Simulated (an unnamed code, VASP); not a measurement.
# MnBr3 in VASP and in the unnamed code

The input INCAR:

```
SYSTEM = MnBr3
PREC = Accurate ; ENCUT = 520
EDIFF = 1E-7 ; ISMEAR = 0
SIGMA = 0.05 ; LREAL = .False.
LASPH = .True. ; NELM = 150
ALGO = Normal ; ISIF = 2
LWAVE = .False. ; LCHARG = .True.
ISPIN = 2 ; MAGMOM = 4.98 4.98 0 0 0 0 0 0
LORBIT = 11 ; LMAXMIX = 4
LDAU = .True. ; LDAUTYPE = 2
LDAUL = 2 -1 ; LDAUU = 7 0
LDAUJ = 0 0 ; LDAUPRINT = 1
GGA = PS ; LELF = .True.
LVHAR = .True. ; NBANDS = 48
```

KPOINTS

```
Automatic mesh
0
Gamma
  4 4 4
  0 0 0
```

Contents of POSCAR:

```
MnBr3
1.0
    5.2445043200      0.0000000000      5.2445043200
    0.0000000000      5.2445043200      5.2445043200
    0.0000000000      0.0000000000     10.4890086400
Mn Br
2 6
Direct
    0.0000000000      0.0000000000      0.0000000000
    0.0000000000      0.0000000000      0.5000000000
    0.5000000000      0.0000000000      0.7500000000
    0.0000000000      0.0000000000      0.2500000000
    0.0000000000      0.5000000000      0.7500000000
    0.5000000000      0.0000000000      0.2500000000
    0.0000000000      0.0000000000      0.7500000000
    0.0000000000      0.5000000000      0.2500000000
```

Input for the unnamed code:

```yaml
crystal:
  lattice:
    - [5.24450432, 0.0, 5.24450432]
    - [0.0, 5.24450432, 5.24450432]
    - [0.0, 0.0, 10.48900864]
  atoms:
    - { symbol: Mn, position: [0.0, 0.0, 0.0], spin: 4.0 }
    - { symbol: Br, position: [0.5, 0.0, 0.75] }
    - { symbol: Br, position: [0.0, 0.0, 0.25] }
    - { symbol: Br, position: [0.0, 0.5, 0.75] }
    - { symbol: Mn, position: [0.0, 0.0, 0.5], spin: 4.0 }
    - { symbol: Br, position: [0.5, 0.0, 0.25] }
    - { symbol: Br, position: [0.0, 0.0, 0.75] }
    - { symbol: Br, position: [0.0, 0.5, 0.25] }
basis:
  ecutwfc: 420
  ecutrho_ratio: 4
kpoints:
  mp_grid: { grid: [4, 4, 4] }
hamiltonian:
  xc: pbesol
  hubbard:
    sites:
      - { site: 0, l: d, u_eff: 7.0, starting_ns: [{ spin: up, occupation_matrix: s0up }, { spin: down, occupation_matrix: s0down }] }
      - { site: 4, l: d, u_eff: 7.0, starting_ns: [{ spin: up, occupation_matrix: s4up }, { spin: down, occupation_matrix: s4down }] }
    occupation_matrices:
      s0up:
        matrix:
          - [0.02, 0.0, 0.0, 0.0, 0.0]
          - [0.0, 0.97, 0.0, 0.0, 0.0]
          - [0.0, 0.0, 0.97, 0.0, 0.0]
          - [0.0, 0.0, 0.0, 0.97, 0.0]
          - [0.0, 0.0, 0.0, 0.0, 0.97]
      s0down:
        matrix:
          - [0.02, 0.0, 0.0, 0.0, 0.0]
          - [0.0, 0.02, 0.0, 0.0, 0.0]
          - [0.0, 0.0, 0.02, 0.0, 0.0]
          - [0.0, 0.0, 0.0, 0.02, 0.0]
          - [0.0, 0.0, 0.0, 0.0, 0.02]
      s4up:
        matrix:
          - [0.02, 0.0, 0.0, 0.0, 0.0]
          - [0.0, 0.97, 0.0, 0.0, 0.0]
          - [0.0, 0.0, 0.97, 0.0, 0.0]
          - [0.0, 0.0, 0.0, 0.97, 0.0]
          - [0.0, 0.0, 0.0, 0.0, 0.97]
      s4down:
        matrix:
          - [0.02, 0.0, 0.0, 0.0, 0.0]
          - [0.0, 0.02, 0.0, 0.0, 0.0]
          - [0.0, 0.0, 0.02, 0.0, 0.0]
          - [0.0, 0.0, 0.0, 0.02, 0.0]
          - [0.0, 0.0, 0.0, 0.0, 0.02]
    ns_hold: { iters: 10 }
scf:
  occupations: { method: gaussian, width: 0.05 }
  lower_state_search: "off"
  max_iter: 150
output:
  forces: true
  stress: true
  eigenvalues: true
  populations: true
  hubbard: { sites: [{ site: 0, l: d }, { site: 4, l: d }] }
  write_density: true
  write_potential: true
  elf: true
  volumetric_format: npy
magnetization:
  spin_polarized: true
```

Alike in both runs: task single point; functional PBEsol; k mesh 4 × 4 × 4; occupations gaussian, width 0.05 eV; collinear spin; Hubbard terms Mn d U = 7.0 eV.

|  | VASP | unnamed code |
| --- | --- | --- |
| version | VASP 6.6.1 | unnamed code |
| potentials or method | VASP PAW PBE potentials, release 64 (Mn_pv, Br) | scalar-relativistic, plane waves, PAW |
| plane-wave cutoff (eV) | 520 | 420 |
| valence electrons in the cell | 68 | 72 |

```tsv
	VASP	unnamed code	unnamed code less VASP
gap on the k mesh at the Fermi level (eV)	none	none	-
pressure (GPa)	-0.3	0.1	+0.39
net moment per atom (μB)	1.22	1.22	-0.003
size of the moment on the site where the two differ most (μB)	4.62	4.53	-0.094
```

VASP's potentials were made for PBE, not for PBEsol. Site moments also hang on the region over which each program counts them. The programs project onto different local orbitals, so the same U acts differently, and such runs can settle in different states. A gap of «none» marks a metal or a gap that the smearing closes. VASP's potentials hold 68 valence electrons a cell and the unnamed code's 72, so a difference there can come from the potentials and not from the codes. The unnamed code's warnings: filled band counts differ across k points, specified occupation not kept, symmetry narrowed by occupation matrices, xc potential rough in thin density.

Run times:

|  | VASP | unnamed code |
| --- | --- | --- |
| wall time | not given | 43 s |
| run on | 1 core | 4 threads |
| processor | Intel Xeon 8259CL | Arm Neoverse N1 |
| launch command | `mpirun -np 1 vasp_std > vasp.out` | `dft run input.yaml --threads 4 --pin off --max-ram 6144MiB --backend cpu --events-out ev --progress --plain --runs-dir out` |

Each time is that of a single run on a host shared with other jobs, which can slow it. A time includes anything else that the run computed. The unnamed code was a development build.
